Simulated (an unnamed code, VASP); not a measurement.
**P7Ru: VASP beside the unnamed code**

```
CELL_PARAMETERS angstrom
0.00000 4.17870 4.17870
4.17870 0.00000 4.17870
4.17870 4.17870 0.00000
ATOMIC_POSITIONS crystal
P 0.00000 0.00000 0.00000
P 0.00000 0.50000 0.00000
P 0.50000 0.00000 0.00000
P 0.00000 0.50000 0.50000
P 0.50000 0.00000 0.50000
P 0.00000 0.00000 0.50000
P 0.50000 0.50000 0.00000
Ru 0.50000 0.50000 0.50000
```

Change from the starting cell: species swapped into the CuPt7 type (Fm-3m, No. 225).

Alike in both runs: task relaxation of cell and atoms; functional PBE; k mesh 4 × 4 × 4; occupations gaussian, width 0.1 eV; no spin polarisation.

|  | VASP | unnamed code |
| --- | --- | --- |
| version | VASP 6.6.1 | unnamed code |
| potentials or method | VASP PAW PBE potentials, release 64 (P, Ru_pv), cutoff 600 eV | scalar-relativistic, plane waves, PAW |
| valence electrons in the cell | 49 | 51 |

|  | VASP | unnamed code | unnamed code less VASP |
| --- | --- | --- | --- |
| gap on the k mesh at the Fermi level, each at its own relaxed structure (eV) | none | none | - |
| relaxed volume (Å³/atom) | 14.25 | 14.28 | +0.033 |
| relaxed length of the cell vector where the two differ most in proportion (Å) | 5.442 | 5.447 | +0.0042 |

A gap of «none» marks a metal or a gap that the smearing closes. VASP's potentials hold 49 valence electrons a cell and the unnamed code's 51, so a difference there can come from the potentials and not from the codes.

Noted on VASP's run: the volume moved by over 15 %.

Cost of the runs:

|  | VASP | unnamed code |
| --- | --- | --- |
| wall time | not given | 14 s |
| run on | 1 core | 1 thread |
| processor | Intel Xeon 8259CL | Arm Neoverse V2 |
| launch command | `mpirun -np 1 vasp_std > vasp.out` | `dft run input.yaml --threads 1 --pin off --max-ram 2048MiB --backend cpu --events-out ev --progress --plain --runs-dir out` |

Each run was timed once on a shared host, so it is rough. The unnamed code's time covers its whole relaxation, of 6 steps. The unnamed code was a development build.
